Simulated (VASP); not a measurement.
Input of a VASP 6.6.1 run:

File INCAR:

```
SYSTEM = Hf4H3
ALGO     = Normal         ! electronic algorithm
EDIFF    = 1E-6           ! SCF threshold, eV
ENCUT    = 500            ! plane-wave cutoff, eV
GGA      = PE             ! functional
GGA_COMPAT= .False.      
ISIF     = 2              ! what is computed and relaxed
ISMEAR   = 0              ! smearing method
LASPH    = .True.         ! aspherical terms in the spheres
LCHARG   = .False.        ! write CHGCAR
LREAL    = .False.        ! projectors in reciprocal space
LWAVE    = .False.        ! write WAVECAR
NBANDS   = 30             ! bands
NELM     = 120            ! most SCF steps
PREC     = Accurate       ! precision mode
SIGMA    = 0.2            ! smearing width, eV
```

The input KPOINTS:

```
k-points
0
Gamma
  4 4 4
  0 0 0
```

File POSCAR:

```
Hf4H3
1.0
    4.6427323788      0.0000000000      0.0000000000
    0.0000000000      4.6427323788      0.0000000000
    0.0000000000      0.0000000000      4.6427323788
Hf H
4 3
Direct
    0.7389481386      0.7389481386      0.7389481386
    0.2610518614      0.2610518614      0.7389481386
    0.2610518614      0.7389481386      0.2610518614
    0.7389481386      0.2610518614      0.2610518614
    0.0000000000      0.0000000000      0.5000000000
    0.5000000000      0.0000000000      0.0000000000
    0.0000000000      0.5000000000      0.0000000000
```

Potentials or basis: VASP PAW PBE potentials, release 64 (Hf_pv, H).

Launch:

```bash
$ cat potpaw_PBE.64/Hf_pv/POTCAR potpaw_PBE.64/H/POTCAR > POTCAR
$ mpirun -np 1 vasp_std > vasp.out
```

Estimate the pressure.

-0.8 GPa.

Estimate the largest force.

0.026 eV/Å.

What does it give for the band gap on the k mesh?

Zero (an odd number of electrons rules out a gap without spin polarisation).

Forces on the atoms (eV/Å):
```
Hf   0.015  0.015  0.015
Hf  -0.015 -0.015  0.015
Hf  -0.015  0.015 -0.015
Hf   0.015 -0.015 -0.015
H    0.000  0.000  0.000
H    0.000  0.000  0.000
H    0.000  0.000  0.000
```

Caveat: spin-orbit coupling is left out, which moves the levels of the heavy elements; an odd number of electrons without spin polarisation forces a metal; a magnetic or distorted state may lie lower.

Cost: the PBE single point behind this (7 atoms in its input) took 18 s (wall time) on one MPI rank of Intel Xeon (Emerald Rapids). The host was shared with other jobs.
